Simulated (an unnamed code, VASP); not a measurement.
**One calculation of GeSe, two programs**

INCAR

```
SYSTEM = GeSe
PREC = Accurate ; ENCUT = 410
EDIFF = 1E-6 ; ISMEAR = -1
SIGMA = 0.02 ; LREAL = .False.
LASPH = .True. ; NELM = 120
ALGO = Normal ; ISIF = 2
LWAVE = .False. ; LCHARG = .True.
LDIPOL = .True. ; IDIPOL = 3
DIPOL = 0.5 0.5 0.332 ; GGA = PE
LELF = .True. ; LVHAR = .True.
LVACPOTAV = .True. ; NBANDS = 28
GGA_COMPAT = .False. ; NELMDL = -8
```

The input KPOINTS:

```
regular mesh
0
Gamma
  6 8 1
  0 0 0
```

File POSCAR:

```
GeSe
1.0
    4.7742658949      0.0000000000      0.0000000000
    0.0000000000      3.7666806708      0.0000000000
    0.0000000000      0.0000000000     28.5898018004
Ge Se
2 2
Direct
    0.1191457002      0.0000000000      0.3778967637
    0.6191457002      0.5000000000      0.2866758742
    0.4808542998      0.5000000000      0.3721565963
   -0.0191457002      0.0000000000      0.2924160416
```

Input for the unnamed code:

```yaml
crystal:
  lattice:
    - [4.7742658949, 0.0, 0.0]
    - [0.0, 3.7666806708, 0.0]
    - [0.0, 0.0, 28.5898018004]
  atoms:
    - { symbol: Ge, position: [0.1191457002, 0.0, 0.3778967637] }
    - { symbol: Se, position: [0.4808542998, 0.5, 0.3721565963] }
    - { symbol: Ge, position: [0.6191457002, 0.5, 0.2866758742] }
    - { symbol: Se, position: [-0.0191457002, 0.0, 0.2924160416] }
  periodic: [true, true, false]
kpoints:
  mp_grid: { grid: [6, 8, 1] }
  band_path:
    path:
      - [0.0, 0.0, 0.0]
      - [0.5, 0.0, 0.0]
      - [0.5, 0.5, 0.0]
      - [0.0, 0.5, 0.0]
      - [0.4, 0.0, 0.0]
      - [0.380208, 0.0, 0.0]
      - [0.0, 0.372396, 0.0]
    npoints: 1
hamiltonian:
  xc: pbe
scf:
  occupations: { method: fermi_dirac, width: 0.02 }
  n_extra_bands: 5
output:
  forces: true
  stress: true
  eigenvalues: true
```

Change from the starting cell: uniaxial_x strain +1.0%.

Alike in both runs: task single point; functional PBE; k mesh 6 × 8 × 1; occupations fermi-dirac, width 0.02 eV; no spin polarisation.

```csv
,VASP,unnamed code
version,VASP 6.6.1,unnamed code
potentials or method,"VASP PAW PBE potentials, release 64 (Ge_d, Se)","plane waves, PAW"
plane-wave cutoff (eV),410,420
valence electrons in the cell,40,60
```

```csv
,VASP,unnamed code,unnamed code less VASP
gap on the k mesh at the Fermi level (eV),1.61,1.61,+0.008
rms of the force components (eV/Å),0.162,0.151,-0.0113
```

VASP's potentials hold 40 valence electrons a cell and the unnamed code's 60, so a difference there can come from the potentials and not from the codes.

Run times:

|  | unnamed code | VASP |
| --- | --- | --- |
| wall time | 12 s | not given |
| run on | 2 threads | 1 core |
| processor | AMD EPYC 7R13 (Zen 3) | Intel Xeon Platinum 8488C (Sapphire Rapids) |
| launch command | `dft run input.yaml --threads 2 --pin off --max-ram 20275MiB --backend cpu --events-out ev --progress --plain --runs-dir out` | `mpirun -np 1 vasp_std > vasp.out` |

Each run was timed once on a shared host, so it is rough. A run may also have computed things that aren't shown. The unnamed code was a development build.
